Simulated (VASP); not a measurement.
Here is a VASP 6.6.1 calculation.

The input INCAR:

```
ALGO = Normal
EDIFF = 1E-6
ENCUT = 600
GGA = PE
GGA_COMPAT = False
ISIF = 2
ISMEAR = 0
LASPH = True
LCHARG = False
LMAXMIX = 6
LREAL = False
LWAVE = False
NBANDS = 18
NELM = 200
PREC = Accurate
SIGMA = 0.05
```

KPOINTS

```
k-points
0
Gamma
  12 12 12
```

POSCAR

```
EuO
1.0
    0.0000000000      2.5302957997      2.5302957997
    2.5302957997      0.0000000000      2.5302957997
    2.5302957997      2.5302957997      0.0000000000
Eu O
1 1
Direct
    0.0000000000      0.0000000000      0.0000000000
    0.5000000000      0.5000000000      0.5000000000
```

Potentials or basis: VASP PAW PBE potentials, release 64 (Eu, O).

Command:

```bash
$ cat potpaw_PBE.64/Eu/POTCAR potpaw_PBE.64/O/POTCAR > POTCAR
$ mpirun -np 1 vasp_std > vasp.out
```

(1) What does it give for the band gap on the k mesh?

(2) Predict the pressure.

Results:

(1) zero (an odd number of electrons rules out a gap without spin polarisation).

(2) -13.3 GPa.

Caveat: the cell stands under tension; spin-orbit coupling is left out, which moves the levels of the heavy elements; an odd number of electrons without spin polarisation forces a metal; a magnetic or distorted state may lie lower; the run has no spin polarisation; semilocal functionals describe open f shells poorly, which spoils levels, moments and volumes.

The PBE single point behind this (2 atoms in its input) needed 3 min of wall time on one MPI rank of Intel Xeon Platinum 8488C (Sapphire Rapids). The host was shared, so the time is rough.
